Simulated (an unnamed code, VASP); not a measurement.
**Br in VASP and in the unnamed code**

Contents of INCAR:

```
PREC     = Accurate       # precision mode
ENCUT    = 520            # plane-wave cutoff, eV
EDIFF    = 1E-6           # SCF threshold, eV
ISMEAR   = 0              # smearing method
SIGMA    = 0.15           # smearing width, eV
LREAL    = F              # projectors in reciprocal space
LASPH    = T              # aspherical terms in the spheres
NELM     = 60             # most SCF steps
ALGO     = Normal         # electronic algorithm
ISIF     = 2              # what is computed and relaxed
LWAVE    = F              # write WAVECAR
LCHARG   = F              # write CHGCAR
GGA      = PE             # functional
IVDW     = 12             # dispersion correction
NBANDS   = 10             # bands
```

File KPOINTS:

```
regular mesh
0
Gamma
  22 22 22
```

File POSCAR:

```
Br
1.0
   -1.4169820878      1.3221112799      3.3755530901
    1.3221112799     -1.4169820878      3.3755530901
    1.3790240285      1.3790240285     -3.4135111495
Br
1
Direct
    0.0000000000      0.0000000000      0.0000000000
```

Input for the unnamed code:

```yaml
crystal:
  lattice:
    - [-1.4169820878, 1.3221112799, 3.3755530901]
    - [1.3221112799, -1.4169820878, 3.3755530901]
    - [1.3790240285, 1.3790240285, -3.4135111495]
  atoms:
    - { symbol: Br, position: [0.0, 0.0, 0.0] }
basis:
  ecutwfc: 420
kpoints:
  mp_grid: { grid: [22, 22, 22] }
hamiltonian:
  xc: pbe
  dispersion: d3bj
scf:
  occupations: { method: gaussian, width: 0.15 }
output:
  forces: true
  stress: true
  eigenvalues: true
```

Change from the starting cell: equal engineering shear yz, xz and xy -0.0267, equal normal strain along x, y and z -0.0500.

Alike in both runs: task single point; functional PBE; dispersion D3(BJ); k mesh 22 × 22 × 22; occupations gaussian, width 0.15 eV; no spin polarisation.

|  | VASP | unnamed code |
| --- | --- | --- |
| version | VASP 6.6.1 | unnamed code |
| potentials or method | VASP PAW PBE potentials, release 64 (Br) | scalar-relativistic, plane waves, PAW |
| plane-wave cutoff (eV) | 520 | 420 |
| valence electrons in the cell | 7 | 7 |

The unnamed code gave:

| Item | Value |
| --- | --- |
| gap on the k mesh at the Fermi level (eV) | none |
| pressure (GPa) | 8.3 |
| traceless stress, the component that is largest in VASP (GPa) | -6.93 |

**Question.** Which values does VASP return?

**Answer.** gap on the k mesh at the Fermi level (eV): none; pressure (GPa): 8.3; traceless stress, the component that is largest in VASP (GPa): -6.95.

A gap of «none» marks a metal or a gap that the smearing closes.

How long it took:

- unnamed code: 16 s of wall time on 1 thread of an Intel Xeon 6975P-C (Granite Rapids), started by `dft run input.yaml --threads 1 --pin off --max-ram 2048MiB --backend cpu --events-out ev --progress --plain --runs-dir out`.

Each time is that of a single run on a host shared with other jobs, which can slow it. A run may also have computed things that aren't shown. The unnamed code was a development build.
